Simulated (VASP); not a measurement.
Wanted: the native input for a VASP 6.6.1 run.

* Task: single point
* Functional: PBE
* Potentials or basis: VASP PAW PBE potentials, release 64 (Sm_3, O), 4f in core
* Cutoff: 600 eV
* k mesh: 6 × 6 × 6
* Occupations: gaussian, width 0.1 eV
* Spin: no spin polarisation
* Dipole correction: no
* Mended: yes
* Further INCAR settings: ALGO = Normal; EDIFF = 1e-06; NBANDS = 22

The structure of SmO3 lies in POSCAR:

```
SmO3
1.0
   -2.3413207377      2.3413207377      2.3413207377
    2.3413207377     -2.3413207377      2.3413207377
    2.3413207377      2.3413207377     -2.3413207377
Sm O
1 3
Direct
    0.0000000000      0.0000000000      0.0000000000
    0.0000000000      0.5000000000      0.5000000000
    0.5000000000      0.0000000000      0.5000000000
    0.5000000000      0.5000000000      0.0000000000
```

The cell was built from a structure type or drawn by symmetry, and may not be a known phase.

The input as run:

INCAR

```
PREC     = Accurate       # precision mode
ENCUT    = 600            # plane-wave cutoff, eV
EDIFF    = 1E-6           # SCF threshold, eV
ISMEAR   = 0              # smearing method
SIGMA    = 0.1            # smearing width, eV
LREAL    = F              # projectors in reciprocal space
LASPH    = T              # aspherical terms in the spheres
NELM     = 200            # most SCF steps
ALGO     = Normal         # electronic algorithm
ISIF     = 2              # what is computed and relaxed
LWAVE    = F              # write WAVECAR
LCHARG   = F              # write CHGCAR
GGA      = PE             # functional
NBANDS   = 22             # bands
GGA_COMPAT= F            
LMAXMIX  = 6              # l up to which the mixer works
```

KPOINTS

```
regular mesh
0
Gamma
  6 6 6
```

Potentials or basis: VASP PAW PBE potentials, release 64 (Sm_3, O), 4f in core.

Command:

```sh
$ cat potpaw_PBE.64/Sm_3/POTCAR potpaw_PBE.64/O/POTCAR > POTCAR
$ mpirun -np 1 vasp_std > vasp.out
```

Results of the run:

The pressure is 0.8 GPa and the band gap on the k mesh is zero (an odd number of electrons rules out a gap without spin polarisation).

Caveat: spin-orbit coupling is left out, which moves the levels of the heavy elements; the 4f electrons are frozen in the core, so they carry no moment and show no levels; an odd number of electrons without spin polarisation forces a metal; a magnetic or distorted state may lie lower; the run has no spin polarisation.

It took 11 s on 1 thread of AMD EPYC 9R45 96-Core Processor (Zen 5), with other jobs on the host, peak memory 0.15 GiB.
